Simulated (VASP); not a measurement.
# HfSiO4 (I4_1/amd) in VASP: notebook

Aim: see how the results for HfSiO4 move with the level of theory and the settings. Levels: PBE, r2SCAN. Tasks: single point.

Everything below comes from runs of VASP 6.6.1. Logs are shortened: lines on timing, memory, paths and dates and some standing lists are left out, and cuts for length are marked.

### 1 The cell of the first run

Symmetry: I4_1/amd, No. 141, tetragonal system. Conventional cell: a = 6.647 Å, b = 6.647 Å, c = 6.015 Å, α = 90.00°, β = 90.00°, γ = 90.00°. Hf (site symmetry -4m2) has 8 O at 2.14 to 2.28 Å within 2.8 Å. Within 2.2 Å of Si (site symmetry -4m2) lie 4 O at 1.64 Å. Within 2.3 Å of O (site symmetry m) lie 1 Si at 1.64 Å and 2 Hf at 2.14 to 2.28 Å.

### 2 Single point, PBE

Contents of INCAR:

```
PREC = Accurate
ENCUT = 600
EDIFF = 1E-6
ISMEAR = -1
SIGMA = 0.01
LREAL = False
LASPH = True
NELM = 120
ALGO = Normal
ISIF = 2
LWAVE = False
LCHARG = False
GGA = PE
NBANDS = 50
GGA_COMPAT = False
```

Contents of KPOINTS:

```
Automatic mesh
0
Gamma
  4 4 4
```

Contents of POSCAR:

```
HfSiO4
1.0
   -3.3232639624      3.3232639624      3.0073674819
    3.3232639624     -3.3232639624      3.0073674819
    3.3232639624      3.3232639624     -3.0073674819
Hf Si O
2 2 8
Direct
    0.0000000000      0.0000000000      0.0000000000
    0.7499999995      0.2499999998      0.4999999996
    0.2499999998      0.7499999995      0.4999999996
    0.4999999997      0.4999999997      0.0000000000
    0.1347300099      0.3189105023      0.8158195069
    0.0689105025      0.7530909945      0.6841804920
    0.0689105025      0.3847300097      0.3158195073
    0.5030909947      0.3189105023      0.1841804924
    0.6810894970      0.4969090047      0.8158195069
    0.6152699896      0.9310894969      0.6841804920
    0.2469090049      0.9310894969      0.3158195073
    0.6810894971      0.8652699894      0.1841804924
```

Potentials or basis: VASP PAW PBE potentials, release 64 (Hf_pv, Si, O).

The run is started by

```
$ cat potpaw_PBE.64/Hf_pv/POTCAR potpaw_PBE.64/Si/POTCAR potpaw_PBE.64/O/POTCAR > POTCAR
$ mpirun -np 1 vasp_std > vasp.out
```

OUTCAR:

```text
PREC = Accurate
   ENCUT = 600
   EDIFF = 1E-6
   ISMEAR = -1
   LREAL = False
   LASPH = True
   NELM = 120
   ISIF = 2
   GGA = PE

 ion  position               nearest neighbor table
   1  0.000  0.000  0.000-   7 2.14  11 2.14  10 2.14   6 2.14   8 2.28   9 2.28   5 2.28  12 2.28
                             4 3.01   4 3.01   2 3.65   2 3.65   2 3.65   2 3.65
   2  0.750  0.250  0.500-   8 2.14   9 2.14   5 2.14  12 2.14  11 2.28   6 2.28   7 2.28  10 2.28
                             3 3.01   3 3.01   1 3.65   1 3.65   1 3.65   1 3.65
   3  0.250  0.750  0.500-  11 1.64   6 1.64  10 1.64   7 1.64   2 3.01   2 3.01
   4  0.500  0.500  0.000-  12 1.64   8 1.64   5 1.64   9 1.64   1 3.01   1 3.01
   5  0.135  0.319  0.816-   4 1.64   2 2.14   1 2.28
   6  0.069  0.753  0.684-   3 1.64   1 2.14   2 2.28
   7  0.069  0.385  0.316-   3 1.64   1 2.14   2 2.28
   8  0.503  0.319  0.184-   4 1.64   2 2.14   1 2.28
   9  0.681  0.497  0.816-   4 1.64   2 2.14   1 2.28
  10  0.615  0.931  0.684-   3 1.64   1 2.14   2 2.28
  11  0.247  0.931  0.316-   3 1.64   1 2.14   2 2.28
  12  0.681  0.865  0.184-   4 1.64   2 2.14   1 2.28

  LATTYP: Found a body centered tetragonal cell.
 ALAT       =     6.6465279248
 C/A-ratio  =     0.9049439093

  Lattice vectors:

 A1 = (  -3.3232639624,   3.3232639624,   3.0073674819)
 A2 = (   3.3232639624,  -3.3232639624,   3.0073674819)
 A3 = (   3.3232639624,   3.3232639624,  -3.0073674819)

Analysis of symmetry for initial positions (statically):
=====================================================================
 Subroutine PRICEL returns:
 Original cell was already a primitive cell.

 Routine SETGRP: Setting up the symmetry group for a
 body centered tetragonal supercell.

 Subroutine GETGRP returns: Found 16 space group operations
 (whereof  8 operations were pure point group operations)
 out of a pool of 16 trial point group operations.

The static configuration has the point symmetry D_2d.
 The point group associated with its full space group is D_4h.

Analysis of symmetry for dynamics (positions and initial velocities):
=====================================================================
 Subroutine PRICEL returns:
 Original cell was already a primitive cell.

 Routine SETGRP: Setting up the symmetry group for a
 body centered tetragonal supercell.

 Subroutine GETGRP returns: Found 16 space group operations
 (whereof  8 operations were pure point group operations)
 out of a pool of 16 trial point group operations.

[... 121 lines left out ...]
   NUPDOWN=      -1.0000    fix difference up-down
   EMIN   =  10.00;   EMAX   =-10.00  energy-range for DOS
   EFERMI =   0.00;   METHOD = LEGACY
   ISMEAR =    -1;   SIGMA  =   0.01  broadening in eV -4-tet -1-fermi 0-gaus
   EFERMI_NEDOS =   21; number of points for ismear=-14 and -15
   IALGO  =     38    algorithm
   IMIX   =      4    mixing-type and parameters
     AMIX     =   0.40;   BMIX     =  1.00
     AMIX_MAG =   1.60;   BMIX_MAG =  1.00
  volume/ion in A,a.u.               =      11.07        74.71
  Fermi-wavevector in a.u.,A,eV,Ry     =   1.359004  2.568145 25.128478  1.846891
  Thomas-Fermi vector in A             =   2.485789
   LORBIT       =      0    0 simple, 1 ext, 2 COOP (PROOUT), +10 PAW based schemes
   GGA     = PE    functional components
   LHFCALC =     F    Hartree Fock is set to
   AEXX    =    0.0000 exact exchange contribution
   IVDW    =     0    specifies the selected vdW correction
   LEPSILON=     F    determine dielectric tensor
   LRPA    =     F    only Hartree local field effects (RPA)
 non-spin polarized calculation
  energy-cutoff  :      600.00
  volume of cell :      132.85
 maximum number of plane-waves:      4445
 NGX is ok and might be reduce to    48
   NGX = 23   NGY = 23   NGZ = 23

 number of electron      76.0000007 magnetization

 Free energy of the ion-electron system (eV)
  ---------------------------------------------------
  ext. energy  EPLUGINS =         0.00000000
  ---------------------------------------------------
  free energy    TOTEN  =      -108.68382758 eV

  energy without entropy =     -108.68382758  energy(sigma->0) =     -108.68382758

 E-fermi :   3.2863     XC(G=0): -10.9369

 val. band max:        3.0496132404   @ k =   0.0000   0.0000   0.0000
 cond. band min:       8.3228243080   @ k =   0.2500   0.2500   0.2500
 fundamental gap:      5.2732110676
 Fermi energy:         3.2862869153

 k-point     1 :       0.0000    0.0000    0.0000
  band No.  band energies     occupation
      1     -26.4165      2.00000
      2     -26.4165      2.00000
      3     -26.3566      2.00000
      4     -26.3476      2.00000
      5     -26.2620      2.00000
      6     -26.2620      2.00000
[... 678 lines left out ...]
     49      12.4896      0.00000
     50      12.4896      0.00000

------------------------ aborting loop because EDIFF is reached ----------------------------------------

  FORCE on cell =-STRESS in cart. coord.  units (eV):
  Direction    XX          YY          ZZ          XY          YZ          ZX
  --------------------------------------------------------------------------------------
  -------------------------------------------------------------------------------------
  Total       -1.7053766     -1.7053766     -1.4435472      0.0000000      0.0000000      0.0000000
  in kB      -20.5662313    -20.5662313    -17.4086628      0.0000000      0.0000000      0.0000000
  external PRESSURE =     -19.5137084 kB  Pullay stress =       0.0000000 kB

 VOLUME and BASIS-vectors are now :
 -----------------------------------------------------------------------------
  energy-cutoff  :      600.00
  volume of cell :      132.85
      direct lattice vectors                 reciprocal lattice vectors
    -3.323263962  3.323263962  3.007367482     0.000000000  0.150454495  0.166258365
     3.323263962 -3.323263962  3.007367482     0.150454495  0.000000000  0.166258365
     3.323263962  3.323263962 -3.007367482     0.150454495  0.150454495  0.000000000

 POSITION                                       TOTAL-FORCE (eV/Angst)
 -----------------------------------------------------------------------------------
      0.00000      0.00000      0.00000         0.000000     -0.000000      0.000000
     -0.00000      3.32326      1.50368         0.000000     -0.000000      0.000000
      3.32326     -0.00000      1.50368         0.000000     -0.000000      0.000000
      0.00000      0.00000      3.00737         0.000000     -0.000000      0.000000
      3.32326      2.09910     -1.08921         0.000000     -0.122320     -0.129295
      4.54742      0.00000      0.41448         0.122320     -0.000000     -0.129295
      2.09910      0.00000      0.41448        -0.122320     -0.000000     -0.129295
      0.00000      1.22416      1.91816         0.000000      0.122320     -0.129295
      2.09910      3.32326      1.08921        -0.122320     -0.000000      0.129295
      3.32326      1.22416      2.59289         0.000000      0.122320      0.129295
      3.32326     -1.22416      2.59289         0.000000     -0.122320      0.129295
      1.22416      0.00000      4.09657         0.122320      0.000000      0.129295
 -----------------------------------------------------------------------------------
    total drift:                                0.000017      0.000006      0.000008

  FREE ENERGIE OF THE ION-ELECTRON SYSTEM (eV)
  ---------------------------------------------------
  free  energy   TOTEN  =      -108.6838275844 eV

  energy  without entropy=     -108.6838275844  energy(sigma->0) =     -108.68382758
```

OSZICAR:

```text
N       E                     dE             d eps       ncg     rms          rms(c)
DAV:   1     0.495590971969E+03    0.49559E+03   -0.45575E+04  1300   0.165E+03
DAV:   2    -0.926963265488E+02   -0.58829E+03   -0.57280E+03  1570   0.387E+02
DAV:   3    -0.125278771370E+03   -0.32582E+02   -0.32415E+02  1576   0.863E+01
DAV:   4    -0.125704032438E+03   -0.42526E+00   -0.42450E+00  1664   0.108E+01
DAV:   5    -0.125709471516E+03   -0.54391E-02   -0.54366E-02  1600   0.116E+00    0.674E+01
DAV:   6    -0.108769518746E+03    0.16940E+02   -0.68854E+01  1520   0.370E+01    0.557E+01
DAV:   7    -0.108714381107E+03    0.55138E-01   -0.34292E+00  1638   0.845E+00    0.398E+01
DAV:   8    -0.108740976466E+03   -0.26595E-01   -0.71950E-01  1618   0.487E+00    0.116E+01
DAV:   9    -0.108683372547E+03    0.57604E-01   -0.25763E-01  1508   0.252E+00    0.265E+00
DAV:  10    -0.108683839637E+03   -0.46709E-03   -0.11923E-02  1658   0.579E-01    0.543E-01
DAV:  11    -0.108683672590E+03    0.16705E-03   -0.11720E-03  1552   0.175E-01    0.222E-01
DAV:  12    -0.108683798745E+03   -0.12616E-03   -0.16242E-04  1558   0.604E-02    0.535E-02
DAV:  13    -0.108683827141E+03   -0.28396E-04   -0.31332E-05  1648   0.292E-02    0.515E-02
DAV:  14    -0.108683827584E+03   -0.44312E-06   -0.17694E-06  1144   0.690E-03
   1 F= -.10868383E+03 E0= -.10868383E+03  d E =-.405987E-12
```

Wall time 92 s (1 thread of Oxide Virtual Turin-like, shared host); peak memory 0.33 GiB.

What came out:

```yaml
Free_energy: -108.6838 eV
Pressure: -2.0 GPa
Largest_force: 0.178 eV/Å
Band_gap_on_the_k_mesh: 5.27 eV (least direct gap 5.60 eV)
```

Forces in eV/Å, atoms in the order of the input:
```
Hf   0.000  0.000  0.000
Hf   0.000  0.000  0.000
Si   0.000  0.000  0.000
Si   0.000  0.000  0.000
O    0.000 -0.122 -0.129
O    0.122  0.000 -0.129
O   -0.122  0.000 -0.129
O    0.000  0.122 -0.129
O   -0.122  0.000  0.129
O    0.000  0.122  0.129
O    0.000 -0.122  0.129
O    0.122  0.000  0.129
```

Stress tensor (GPa, compression positive):
```
-2.06  0.00  0.00
 0.00 -2.06  0.00
 0.00  0.00 -1.74
```

Levels at points of the mesh, in eV from the valence-band top:
```tsv
k point	band 36	band 37	band 38	band 39	band 40	band 41
(0.00, 0.00, 0.00)	-0.60	-0.53	0.00	5.60	5.91	5.96
(0.50, 0.00, 0.00)	-0.80	-0.24	-0.22	5.50	5.66	6.39
(0.50, 0.50, 0.00)	-0.89	-0.58	-0.58	5.28	5.28	6.35
(0.50, 0.50, 0.50)	-1.07	-0.89	-0.89	6.06	6.06	6.37
```

Caveat: spin-orbit coupling is left out, which moves the levels of the heavy elements. A k mesh can miss the band edges.

### 3 Single point, PBE

Contents of INCAR:

```
SYSTEM = HfSiO4
  PREC = Accurate
  ENCUT = 600
  EDIFF = 1E-6
  ISMEAR = -1
  SIGMA = 0.01
  LREAL = .False.
  LASPH = .True.
  NELM = 120
  ALGO = Normal
  ISIF = 2
  LWAVE = .False.
  LCHARG = .False.
  GGA = PE
  NBANDS = 50
  GGA_COMPAT = .False.
```

Contents of KPOINTS:

```
regular mesh
0
Gamma
  6 6 6
  0 0 0
```

Contents of POSCAR:

```
HfSiO4
1.0
   -3.3232639624      3.3232639624      3.0073674819
    3.3232639624     -3.3232639624      3.0073674819
    3.3232639624      3.3232639624     -3.0073674819
Hf Si O
2 2 8
Direct
    0.0000000000      0.0000000000      0.0000000000
    0.7500000000      0.2500000000      0.5000000000
    0.2500000000      0.7500000000      0.5000000000
    0.5000000000      0.5000000000      0.0000000000
    0.1347300109      0.3189105049      0.8158195061
    0.0689105049      0.7530909988      0.6841804939
    0.0689105049      0.3847300109      0.3158195061
    0.5030909988      0.3189105049      0.1841804939
    0.6810894951      0.4969090012      0.8158195061
    0.6152699891      0.9310894951      0.6841804939
    0.2469090012      0.9310894951      0.3158195061
    0.6810894951      0.8652699891      0.1841804939
```

Potentials or basis: VASP PAW PBE potentials, release 64 (Hf_pv, Si, O).

The run is started by

```
$ cat potpaw_PBE.64/Hf_pv/POTCAR potpaw_PBE.64/Si/POTCAR potpaw_PBE.64/O/POTCAR > POTCAR
$ mpirun -np 1 vasp_std > vasp.out
```

Run time: 4.6 min. Hardware: 1 thread of Oxide Virtual Turin-like, shared host; peak memory 0.4 GiB.

It converged, with:

```
Free energy            : -108.6836 eV
Pressure               : -2.0 GPa
Largest force          : 0.178 eV/Å
Band gap on the k mesh : 5.27 eV (least direct gap 5.59 eV)
```

Forces in eV/Å, atoms in the order of the input:
```
Hf   0.000  0.000  0.000
Hf   0.000  0.000  0.000
Si   0.000  0.000  0.000
Si   0.000  0.000  0.000
O    0.000 -0.122 -0.129
O    0.122  0.000 -0.129
O   -0.122  0.000 -0.129
O    0.000  0.122 -0.129
O   -0.122  0.000  0.129
O    0.000  0.122  0.129
O    0.000 -0.122  0.129
O    0.122  0.000  0.129
```

Stress tensor (GPa, compression positive):
```
-2.06  0.00  0.00
 0.00 -2.06  0.00
 0.00  0.00 -1.74
```

Levels at points of the mesh, in eV from the valence-band top:
```
           k point  band 36  band 37  band 38  band 39  band 40  band 41
(0.00, 0.00, 0.00)    -0.60    -0.53     0.00     5.60     5.91     5.96
(0.50, 0.00, 0.00)    -0.80    -0.24    -0.22     5.50     5.66     6.39
(0.50, 0.50, 0.00)    -0.89    -0.58    -0.58     5.28     5.28     6.35
(0.50, 0.50, 0.50)    -1.07    -0.89    -0.89     6.06     6.06     6.37
```

Caveat: spin-orbit coupling is left out, which moves the levels of the heavy elements.

### 4 Single point, r2SCAN

Contents of POSCAR:

```
HfSiO4
1.0
   -3.3232639624      3.3232639624      3.0073674819
    3.3232639624     -3.3232639624      3.0073674819
    3.3232639624      3.3232639624     -3.0073674819
Hf Si O
2 2 8
Direct
    0.0000000000      0.0000000000      0.0000000000
    0.7499999995      0.2499999998      0.4999999996
    0.2499999998      0.7499999995      0.4999999996
    0.4999999997      0.4999999997      0.0000000000
    0.1347300099      0.3189105023      0.8158195069
    0.0689105025      0.7530909945      0.6841804920
    0.0689105025      0.3847300097      0.3158195073
    0.5030909947      0.3189105023      0.1841804924
    0.6810894970      0.4969090047      0.8158195069
    0.6152699896      0.9310894969      0.6841804920
    0.2469090049      0.9310894969      0.3158195073
    0.6810894971      0.8652699894      0.1841804924
```

Contents of INCAR.step1:

```
ALGO = Normal
EDIFF = 1E-5
ENCUT = 660
GGA = PE
GGA_COMPAT = F
ISMEAR = -1
LASPH = T
LCHARG = F
LREAL = F
LWAVE = T
NBANDS = 50
NELM = 120
PREC = Accurate
SIGMA = 0.01
```

Contents of INCAR.step2:

```
ALGO = Normal
EDIFF = 1E-6
ENCUT = 660
GGA_COMPAT = F
ISIF = 2
ISMEAR = -1
ISTART = 1
LASPH = T
LCHARG = T
LELF = T
LMIXTAU = T
LREAL = F
LVHAR = T
LWAVE = F
METAGGA = R2SCAN
NBANDS = 50
NELM = 120
PREC = Accurate
SIGMA = 0.01
```

Contents of KPOINTS:

```
k-points
0
Gamma
  6 6 6
```

The run is started by

```
$ cat potpaw_PBE.64/Hf_pv/POTCAR potpaw_PBE.64/Si/POTCAR potpaw_PBE.64/O/POTCAR > POTCAR
$ cp INCAR.step1 INCAR
$ mpirun -np 1 vasp_std > vasp.out
$ cp INCAR.step2 INCAR
$ mpirun -np 1 vasp_std > vasp.out
```

Run time: 22 min. Hardware: 1 thread of Oxide Virtual Turin-like, shared host; peak memory 0.47 GiB.

Results (log left out):

| Property | Result |
| --- | --- |
| Free energy | -197.5976 eV |
| Pressure | -8.4 GPa |
| Largest force | 0.090 eV/Å |
| Band gap on the k mesh | 5.83 eV (least direct gap 6.14 eV) |

Forces in eV/Å, atoms in the order of the input:
```
Hf   0.000  0.000  0.000
Hf   0.000  0.000  0.000
Si   0.000  0.000  0.000
Si   0.000  0.000  0.000
O    0.000  0.084  0.033
O   -0.084  0.000  0.033
O    0.084  0.000  0.033
O    0.000 -0.084  0.033
O    0.084  0.000 -0.033
O    0.000 -0.084 -0.033
O    0.000  0.084 -0.033
O   -0.084  0.000 -0.033
```

Stress tensor (GPa, compression positive):
```
-8.39  0.00  0.00
 0.00 -8.39  0.00
 0.00  0.00 -8.47
```

Levels at points of the mesh, in eV from the valence-band top:
```
           k point  band 35  band 36  band 37  band 38  band 39  band 40  band 41  band 42
(0.00, 0.00, 0.00)    -0.61    -0.61    -0.55     0.00     6.14     6.46     6.59     6.59
(0.50, 0.00, 0.00)    -0.95    -0.81    -0.25    -0.22     6.05     6.21     6.96     7.09
(0.50, 0.50, 0.00)    -0.90    -0.90    -0.59    -0.59     5.85     5.85     6.92     6.92
(0.50, 0.50, 0.50)    -1.09    -1.09    -0.91    -0.91     6.60     6.60     6.98     6.98
```

Caveat: the cell stands under tension; the PAW data sets were made with another functional, which shifts forces and pressure a little; spin-orbit coupling is left out, which moves the levels of the heavy elements.

### 5 Summary

```csv
level,k mesh,cutoff (eV),gap on the mesh (eV),pressure (GPa),largest force (eV/Å)
PBE,4 × 4 × 4,600,5.27,-2.0,0.18
PBE,6 × 6 × 6,600,5.27,-2.0,0.18
r2SCAN,6 × 6 × 6,660,5.83,-8.4,0.09
```

Alike in all rows: task single point; potentials or basis VASP PAW PBE potentials, release 64 (Hf_pv, Si, O); no spin polarisation; cell as given; smearing fermi-dirac 0.01 eV.

On the cell as given the gap runs from 5.27 eV (PBE) to 5.83 eV (r2SCAN); the meshes differ, which moves gaps too. The pressure there spans -8.4 GPa (r2SCAN) to -2.0 GPa (PBE); a positive pressure means that this level wants a larger cell, a negative one a smaller.

Caveats: spin-orbit coupling is left out, which moves the levels of the heavy elements; the cell stands under tension (at least some runs); the PAW data sets were made with another functional, which shifts forces and pressure a little (at least some runs).

Absolute energies hang on the potentials; compare differences alone.
